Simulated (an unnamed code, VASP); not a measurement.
Te2Mo2Pt in VASP and in the unnamed code

```
Te Mo Pt
1.0
     7.07561    0.00000    0.00000
     0.00000    7.07561    0.00000
     0.00000    0.00000    3.90198
Te Mo Pt
4 4 2
Direct
  0.66288 0.16288 0.50000
  0.33712 0.83712 0.50000
  0.16288 0.33712 0.50000
  0.83712 0.66288 0.50000
  0.12818 0.62818 0.00000
  0.87182 0.37182 0.00000
  0.62818 0.87182 0.00000
  0.37182 0.12818 0.00000
  0.00000 0.00000 0.00000
  0.50000 0.50000 0.00000
```

Change from the starting cell: species swapped into the Ce2InCu2 type (P4/mbm, No. 127).

Alike in both runs: task relaxation of cell and atoms; functional PBE; k mesh 6 × 6 × 8; occupations gaussian, width 0.1 eV; no spin polarisation.

|  | VASP | unnamed code |
| --- | --- | --- |
| version | VASP 6.6.1 | unnamed code |
| potentials or method | VASP PAW PBE potentials, release 64 (Te, Mo_sv, Pt) | scalar-relativistic, plane waves, PAW |
| plane-wave cutoff (eV) | 600 | 420 |
| valence electrons in the cell | 100 | 156 |

```tsv
	VASP	unnamed code	unnamed code less VASP
gap on the k mesh at the Fermi level, each at its own relaxed structure (eV)	none	none	-
relaxed volume (Å³/atom)	19.46	19.49	+0.022
relaxed length of the cell vector where the two differ most in proportion (Å)	3.881	3.883	+0.0019
```

A gap of «none» marks a metal or a gap that the smearing closes. VASP's potentials hold 100 valence electrons a cell and the unnamed code's 156, so a difference there can come from the potentials and not from the codes.

Spin-orbit coupling is off throughout.

Time and hardware:

|  | VASP | unnamed code |
| --- | --- | --- |
| wall time | not given | 161 s |
| run on | 4 cores (one MPI rank each) | 1 thread |
| processor | virtual AMD Turin | Intel Xeon 6975P-C (Granite Rapids) |
| launch command | `mpirun -np 4 vasp_std > vasp.out` | `dft run input.yaml --threads 1 --pin off --max-ram 2560MiB --backend cpu --events-out ev --progress --plain --runs-dir out` |

Each run was timed once on a host shared with other jobs, which can slow it. The unnamed code's time covers its whole relaxation, of 5 steps. The unnamed code was a development build. These times show the scale of the cost.
